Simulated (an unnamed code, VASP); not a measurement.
# One calculation of CdSe, two programs

File POSCAR:

```
CdSe
1.0
    0.0000000000      3.1304878824      3.1304878824
    3.1304878824      0.0000000000      3.1304878824
    3.1304878824      3.1304878824      0.0000000000
Cd Se
1 1
Direct
    0.0000000000      0.0000000000      0.0000000000
    0.2500000000      0.2500000000      0.2500000000
```

File INCAR.step1:

```
PREC     = Accurate       # precision mode
ENCUT    = 520            # plane-wave cutoff, eV
ISMEAR   = -1             # smearing method
SIGMA    = 0.05           # smearing width, eV
LREAL    = False          # projectors in reciprocal space
LASPH    = True           # aspherical terms in the spheres
NELM     = 100            # most SCF steps
NBANDS   = 16             # bands
GGA      = PE             # functional
ALGO     = Normal         # electronic algorithm
EDIFF    = 1E-4           # SCF threshold, eV
LWAVE    = True           # write WAVECAR
LCHARG   = False          # write CHGCAR
```

The input INCAR.step2:

```
PREC     = Accurate       # precision mode
ENCUT    = 520            # plane-wave cutoff, eV
EDIFF    = 1E-7           # SCF threshold, eV
ISMEAR   = -1             # smearing method
SIGMA    = 0.05           # smearing width, eV
LREAL    = False          # projectors in reciprocal space
LASPH    = True           # aspherical terms in the spheres
NELM     = 100            # most SCF steps
ALGO     = Normal         # electronic algorithm
ISIF     = 2              # what is computed and relaxed
LWAVE    = False          # write WAVECAR
LCHARG   = False          # write CHGCAR
METAGGA  = R2SCAN         # meta-GGA
LMIXTAU  = True         
LUSE_VDW = True         
IVDW_NL  = 2            
BPARAM   = 11.95        
CPARAM   = 0.0093       
NBANDS   = 16             # bands
ISTART   = 1
```

Contents of KPOINTS:

```
regular mesh
0
Gamma
  8 8 8
```

The input input.yaml:

```yaml
crystal:
  lattice:
    - [0.0, 3.1304878824, 3.1304878824]
    - [3.1304878824, 0.0, 3.1304878824]
    - [3.1304878824, 3.1304878824, 0.0]
  atoms:
    - { symbol: Cd, position: [0.0, 0.0, 0.0] }
    - { symbol: Se, position: [0.25, 0.25, 0.25] }
hamiltonian:
  xc: r2scan
  pseudopotentials: { kind: paw }
  dispersion: rvv10
kpoints:
  mp_grid: { grid: [8, 8, 8] }
scf:
  occupations: { method: fermi_dirac, width: 0.05 }
output:
  forces: true
  stress: true
  eigenvalues: true
  write_density: true
  write_potential: true
  elf: true
  volumetric_format: npy
```

Alike in both runs: task single point; functional r2SCAN; dispersion rVV10; k mesh 8 × 8 × 8; occupations fermi-dirac, width 0.05 eV; no spin polarisation.

|  | VASP | unnamed code |
| --- | --- | --- |
| version | VASP 6.6.1 | unnamed code |
| potentials or method | VASP PAW PBE potentials, release 64 (Cd, Se) | unnamed-code PAW |
| plane-wave cutoff (eV) | 520 | 500 |
| valence electrons in the cell | 18 | 36 |

```csv
,VASP,unnamed code,unnamed code less VASP
gap on the k mesh at the Fermi level (eV),0.84,0.85,+0.011
least direct gap on the mesh (eV),0.84,0.85,+0.011
pressure (GPa),-3.2,-3.5,-0.29
```

VASP's potentials were made for PBE, not for r2SCAN. VASP's potentials hold 18 valence electrons a cell and the unnamed code's 36, so a difference there can come from the potentials and not from the codes.

Time and hardware:

|  | VASP | unnamed code |
| --- | --- | --- |
| wall time | not given | 5.3 s |
| run on | 1 core | 2 threads |
| processor | Intel Xeon 8259CL | Intel Xeon 6975P-C (Granite Rapids) |
| launch command | `mpirun -np 1 vasp_std > vasp.out` | `dft run input.yaml --threads 2 --pin off --max-ram 5120MiB --backend cpu --events-out ev --progress --plain --runs-dir out` |

Each time is that of a single run on a shared host, so it is rough. A time includes anything else that the run computed. The unnamed code was a development build. These times show the scale of the cost.
